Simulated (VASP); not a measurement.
Set up this calculation in VASP 6.6.1, as the native input.

```yaml
Task: single point
Functional: PBE
Potentials_or_basis: VASP PAW PBE potentials, release 64 (Al, N)
Cutoff: 600 eV
k_mesh: 8 × 6 × 8
Occupations: gaussian, width 0.02 eV
Spin: no spin polarisation
Dipole_correction: no
Further_INCAR_settings: ALGO = Normal; EDIFF = 1e-06; NBANDS = 16
```

The structure of AlN lies in POSCAR:

```
AlN
1.0
    3.1052302636      0.0000000000      0.0000000000
    0.0000000000      4.3914587530      0.0000000000
    0.0000000000      0.0000000000      3.1176437397
Al N
2 2
Direct
    0.0000000000      0.0002696168      0.0000000000
    0.5000000000      0.5002696168      0.5000000000
    0.0000000000      0.2497303832      0.5000000000
    0.5000000000      0.7497303832      0.0000000000
```

These files were run (other wordings do the same):

INCAR

```
PREC = Accurate
ENCUT = 600
EDIFF = 1E-6
ISMEAR = 0
SIGMA = 0.02
LREAL = False
LASPH = True
NELM = 120
ALGO = Normal
ISIF = 2
LWAVE = False
LCHARG = False
GGA = PE
NBANDS = 16
GGA_COMPAT = False
```

KPOINTS

```
Automatic mesh
0
Gamma
  8 6 8
```

Potentials or basis: VASP PAW PBE potentials, release 64 (Al, N).

Launch:

```bash
$ cat potpaw_PBE.64/Al/POTCAR potpaw_PBE.64/N/POTCAR > POTCAR
$ mpirun -np 1 vasp_std > vasp.out
```

It gave:

```json
{"Pressure": "0.4 GPa", "Band gap on the k mesh": "3.29 eV"}
```

It took 61 s on 1 thread of Intel Xeon 8481C, with other jobs on the host, peak memory 0.21 GiB.
